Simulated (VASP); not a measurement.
# Gd (P6_3/mmc) in VASP: single point with LDA

Aim: the single point of Gd with LDA.

Program: VASP 6.6.1. These are calculated values, not measurements. Logs are shortened: lines on timing, memory, paths and dates and some standing lists are left out, and cuts for length are marked.

**1. The cell of the first run**

Symmetry: P6_3/mmc, No. 194, hexagonal system. Conventional cell: a = 3.485 Å, b = 3.485 Å, c = 5.574 Å, α = 90.00°, β = 90.00°, γ = 120.00°. Within 4.5 Å of Gd (site symmetry -6m2) lie 12 Gd at 3.44 to 3.48 Å.

**2. Single point, LDA, collinear spin, ferromagnetic start**

INCAR reads:

```
PREC = Accurate
ENCUT = 520
EDIFF = 1E-6
ISMEAR = 0
SIGMA = 0.05
LREAL = False
LASPH = True
NELM = 150
ALGO = Normal
ISIF = 2
LWAVE = False
LCHARG = False
ISPIN = 2
MAGMOM = 7 7
LORBIT = 11
LMAXMIX = 6
GGA = CA
NBANDS = 29
```

KPOINTS reads:

```
Automatic mesh
0
Gamma
  14 14 8
```

POSCAR reads:

```
Gd
1.0
    3.4847509661      0.0000000000      0.0000000000
   -1.7423754831      3.0178828625      0.0000000000
    0.0000000000      0.0000000000      5.5740423718
Gd
2
Direct
    0.3333333333      0.6666666667      0.7500000000
    0.6666666667      0.3333333333      0.2500000000
```

Potentials or basis: VASP PAW PBE potentials, release 64 (Gd).

Started as:

```sh
$ cat potpaw_PBE.64/Gd/POTCAR > POTCAR
$ mpirun -np 1 vasp_std > vasp.out
```

OUTCAR:

```text
PREC = Accurate
   ENCUT = 520
   EDIFF = 1E-6
   ISMEAR = 0
   LREAL = False
   LASPH = True
   NELM = 150
   ISIF = 2
   ISPIN = 2
   LORBIT = 11
   GGA = CA

 ion  position               nearest neighbor table
   1  0.333  0.667  0.750-   2 3.44   2 3.44   2 3.44   2 3.44   2 3.44   2 3.44
   2  0.667  0.333  0.250-   1 3.44   1 3.44   1 3.44   1 3.44   1 3.44   1 3.44

  LATTYP: Found a hexagonal cell.
 ALAT       =     3.4847509661
 C/A-ratio  =     1.5995525723

  Lattice vectors:

 A1 = (   3.4847509661,   0.0000000000,   0.0000000000)
 A2 = (  -1.7423754831,   3.0178828625,   0.0000000000)
 A3 = (   0.0000000000,   0.0000000000,   5.5740423718)

Analysis of symmetry for initial positions (statically):
=====================================================================
 Subroutine PRICEL returns:
 Original cell was already a primitive cell.

 Routine SETGRP: Setting up the symmetry group for a
 hexagonal supercell.

 Subroutine GETGRP returns: Found 24 space group operations
 (whereof 12 operations were pure point group operations)
 out of a pool of 24 trial point group operations.

The static configuration has the point symmetry D_3d.
 The point group associated with its full space group is D_6h.

Analysis of symmetry for dynamics (positions and initial velocities):
=====================================================================
 Subroutine PRICEL returns:
 Original cell was already a primitive cell.

 Routine SETGRP: Setting up the symmetry group for a
 hexagonal supercell.

 Subroutine GETGRP returns: Found 24 space group operations
 (whereof 12 operations were pure point group operations)
 out of a pool of 24 trial point group operations.

The dynamic configuration has the point symmetry D_3d.
 The point group associated with its full space group is D_6h.

Analysis of structural, dynamic, and magnetic symmetry:
=====================================================================
 Subroutine PRICEL returns:
 Original cell was already a primitive cell.

 Routine SETGRP: Setting up the symmetry group for a
 hexagonal supercell.

 Subroutine GETGRP returns: Found 24 space group operations
 (whereof 12 operations were pure point group operations)
 out of a pool of 24 trial point group operations.

The overall configuration has the point symmetry D_3d.
 The point group associated with its full space group is D_6h.

 Subroutine INISYM returns: Found 24 space group operations
 (whereof 12 operations are pure point group operations),
 and found     1 'primitive' translations

----------------------------------------------------------------------------------------

                                     Primitive cell

  volume of cell :      58.6198

  direct lattice vectors                    reciprocal lattice vectors
     3.484750966  0.000000000  0.000000000     0.286964552  0.165679061  0.000000000
    -1.742375483  3.017882863  0.000000000     0.000000000  0.331358123  0.000000000
     0.000000000  0.000000000  5.574042372     0.000000000  0.000000000  0.179403014

  length of vectors
     3.484750966  3.484750966  5.574042372     0.331358123  0.331358123  0.179403014

  position of ions in fractional coordinates (direct lattice)
     0.333333333  0.666666667  0.750000000
     0.666666667  0.333333333  0.250000000

  ion indices of the primitive-cell ions
   primitive index   ion index
                 1           1
                 2           2

----------------------------------------------------------------------------------------

 KPOINTS: Automatic mesh

Automatic generation of k-mesh.
 Grid dimensions read from file:
 generate k-points for:   14   14    8

 Generating k-lattice:

  Cartesian coordinates                     Fractional coordinates (reciprocal lattice)
     0.020497468  0.011834219  0.000000000     0.071428571 -0.000000000  0.000000000
     0.000000000  0.023668437  0.000000000     0.000000000  0.071428571  0.000000000
     0.000000000  0.000000000  0.022425377     0.000000000  0.000000000  0.125000000

  Length of vectors
     0.023668437  0.023668437  0.022425377

  Shift w.r.t. Gamma in fractional coordinates (k-lattice)
     0.000000000  0.000000000  0.000000000

 Subroutine IBZKPT returns following result:
 ===========================================

 Found    120 irreducible k-points:

 Following reciprocal coordinates:
            Coordinates               Weight
  0.000000  0.000000  0.000000      1.000000
  0.071429  0.000000  0.000000      6.000000
  0.142857  0.000000  0.000000      6.000000
  0.214286  0.000000  0.000000      6.000000
  0.285714  0.000000  0.000000      6.000000
  0.357143  0.000000  0.000000      6.000000
[... 16 lines left out ...]
  0.285714  0.285714  0.000000      6.000000
  0.357143  0.285714  0.000000      6.000000
 [... further k-points ...]
   k-points           NKPTS =    120   k-points in BZ     NKDIM =    120   number of bands    NBANDS=     29
   number of dos      NEDOS =    301   number of ions     NIONS =      2
   total plane-waves  NPLWV =  32928
   dimension x,y,z NGX =    28 NGY =   28 NGZ =   42
   dimension x,y,z NGXF=    56 NGYF=   56 NGZF=   84
   ions per type =               2
   NGX,Y,Z   is equivalent  to a cutoff of  13.36, 13.36, 12.53 a.u.
   NGXF,Y,Z  is equivalent  to a cutoff of  26.72, 26.72, 25.05 a.u.
 SYSTEM =  unknown system
   PREC   = accura    normal or accurate (medium, high low for compatibility)
   ISTART =      0    job   : 0-new  1-cont  2-samecut
   ICHARG =      2    charge: 1-file 2-atom 10-const
   ISPIN  =      2    spin polarized calculation?
   LNONCOLLINEAR =      F non collinear calculations
   LSORBIT =      F    spin-orbit coupling
   LASPH  =      T    aspherical Exc in radial PAW
   ENCUT  =  520.0 eV  38.22 Ry    6.18 a.u.   6.48  6.48 10.36*2*pi/ulx,y,z
   NELM   =    150;   NELMIN=  2; NELMDL= -5     # of ELM steps
   EDIFF  = 0.1E-05   stopping-criterion for ELM
   LREAL  =      F    real-space projection
   EDIFFG = 0.1E-04   stopping-criterion for IOM
   NSW    =      0    number of steps for IOM
   IBRION =     -1    ionic relax: 0-MD 1-quasi-New 2-CG
   NFREE  =      0    steps in history (QN), initial steepest desc. (CG)
   ISIF   =      2    stress and relaxation
   ISYM   =      2    0-nonsym 1-usesym 2-fastsym
   POTIM  = 0.5000    time-step for ionic-motion
   TEBEG  =    0.0;   TEEND  =   0.0 temperature during run
   PSTRESS=    0.0 pullay stress
   NELECT =      36.0000    total number of electrons
   NUPDOWN=      -1.0000    fix difference up-down
   EMIN   =  10.00;   EMAX   =-10.00  energy-range for DOS
   EFERMI =   0.00;   METHOD = LEGACY
   ISMEAR =     0;   SIGMA  =   0.05  broadening in eV -4-tet -1-fermi 0-gaus
   EFERMI_NEDOS =   21; number of points for ismear=-14 and -15
   IALGO  =     38    algorithm
   IMIX   =      4    mixing-type and parameters
     AMIX     =   0.40;   BMIX     =  1.00
     AMIX_MAG =   1.60;   BMIX_MAG =  1.00
  volume/ion in A,a.u.               =      29.31       197.79
  Fermi-wavevector in a.u.,A,eV,Ry     =   1.391535  2.629620 26.345917  1.936370
  Thomas-Fermi vector in A             =   2.515365
   LORBIT       =     11    0 simple, 1 ext, 2 COOP (PROOUT), +10 PAW based schemes
   GGA     = CA    functional components
   LHFCALC =     F    Hartree Fock is set to
   AEXX    =    0.0000 exact exchange contribution
   IVDW    =     0    specifies the selected vdW correction
   LEPSILON=     F    determine dielectric tensor
   LRPA    =     F    only Hartree local field effects (RPA)
 spin polarized calculation
 Gauss-broadening in eV      SIGMA  =   0.05
  energy-cutoff  :      520.00
  volume of cell :       58.62
 maximum number of plane-waves:      1611
 NGX is ok and might be reduce to    28

 number of electron      35.9999991 magnetization      14.6446623

 Free energy of the ion-electron system (eV)
  ---------------------------------------------------
  ext. energy  EPLUGINS =         0.00000000
  ---------------------------------------------------
  free energy    TOTEN  =       -23.33863587 eV

  energy without entropy =      -23.33339663  energy(sigma->0) =      -23.33601625

 E-fermi :   3.2434     XC(G=0): -10.8078

 val. band max:        3.2408968043   @ k =   0.2857   0.2143   0.5000
 cond. band min:       3.2461794583   @ k =   0.2857   0.2143   0.3750
 fundamental gap:      0.0052826541
 Fermi energy:         3.2433574749

 spin component 1

 k-point     1 :       0.0000    0.0000    0.0000
  band No.  band energies     occupation
      1     -41.3472      1.00000
      2     -41.2276      1.00000
      3     -19.4868      1.00000
      4     -18.5792      1.00000
      5     -18.5792      1.00000
      6     -18.4270      1.00000
[... 21 lines left out ...]
     28       5.0395      0.00000
     29       5.4668      0.00000
[... 705 lines left out ...]
 k-point    24 :       0.3571    0.2857    0.0000
  band No.  band energies     occupation
      1     -41.2173      1.00000
      2     -41.2076      1.00000
      3     -19.2138      1.00000
      4     -19.0450      1.00000
      5     -19.0349      1.00000
      6     -18.8725      1.00000
[... 21 lines left out ...]
     28       4.3018      0.00000
     29       5.6706      0.00000

 [... further k-points ...]

 spin component 2

 k-point     1 :       0.0000    0.0000    0.0000
  band No.  band energies     occupation
      1     -38.4711      1.00000
      2     -38.3241      1.00000
      3     -17.4727      1.00000
      4     -16.3785      1.00000
      5     -16.3785      1.00000
      6     -16.2003      1.00000
[... 21 lines left out ...]
     28       5.9893      0.00000
     29       6.4979      0.00000
[... 705 lines left out ...]
 k-point    24 :       0.3571    0.2857    0.0000
  band No.  band energies     occupation
      1     -38.3111      1.00000
      2     -38.2991      1.00000
      3     -17.1474      1.00000
      4     -16.9410      1.00000
      5     -16.9289      1.00000
      6     -16.7377      1.00000
[... 21 lines left out ...]
     28       5.3547      0.00000
     29       6.6736      0.00000

 [... further k-points ...]

------------------------ aborting loop because EDIFF is reached ----------------------------------------

  FORCE on cell =-STRESS in cart. coord.  units (eV):
  Direction    XX          YY          ZZ          XY          YZ          ZX
  --------------------------------------------------------------------------------------
  -------------------------------------------------------------------------------------
  Total       -0.0149459     -0.0149459      0.0147109      0.0000000      0.0000000      0.0000000
  in kB       -0.4084976     -0.4084976      0.4020737      0.0000000      0.0000000      0.0000000
  external PRESSURE =      -0.1383071 kB  Pullay stress =       0.0000000 kB

 VOLUME and BASIS-vectors are now :
 -----------------------------------------------------------------------------
  energy-cutoff  :      520.00
  volume of cell :       58.62
      direct lattice vectors                 reciprocal lattice vectors
     3.484750966  0.000000000  0.000000000     0.286964552  0.165679061  0.000000000
    -1.742375483  3.017882863  0.000000000     0.000000000  0.331358123  0.000000000
     0.000000000  0.000000000  5.574042372     0.000000000  0.000000000  0.179403014

 POSITION                                       TOTAL-FORCE (eV/Angst)
 -----------------------------------------------------------------------------------
     -0.00000      2.01192      4.18053         0.000000     -0.000000      0.000000
      1.74238      1.00596      1.39351        -0.000000      0.000000      0.000000
 -----------------------------------------------------------------------------------
    total drift:                               -0.000000      0.000000     -0.000000

  FREE ENERGIE OF THE ION-ELECTRON SYSTEM (eV)
  ---------------------------------------------------
  free  energy   TOTEN  =       -23.3386358750 eV

  energy  without entropy=      -23.3333966349  energy(sigma->0) =      -23.33601625

 total charge

# of ion       s       p       d       f       tot
--------------------------------------------------
    1        2.079   5.521   0.638   7.016  15.254
    2        2.079   5.521   0.638   7.016  15.254
--------------------------------------------------
tot          4.159  11.041   1.277  14.031  30.508

 magnetization (x)

# of ion       s       p       d       f       tot
--------------------------------------------------
    1        0.006  -0.036   0.163   6.759   6.893
    2        0.006  -0.036   0.163   6.759   6.893
--------------------------------------------------
tot          0.012  -0.072   0.327  13.519  13.785
```

Wall time 18 min (1 thread of Intel Xeon (Emerald Rapids), shared host); peak memory 0.42 GiB.

What came out:

```yaml
Free_energy: -23.3386 eV
Pressure: 0.0 GPa
Net_moment: 14.64 μB per cell
Site_moments: Gd +6.89 μB
Valence_electrons_inside_the_program's_atomic_spheres: Gd 15.25
```

Caveat: the PAW data sets were made with another functional, which shifts forces and pressure a little; spin-orbit coupling is left out, which moves the levels of the heavy elements; semilocal functionals describe open f shells poorly, which spoils levels, moments and volumes. The state reached can hang on the start; a lower one may exist.
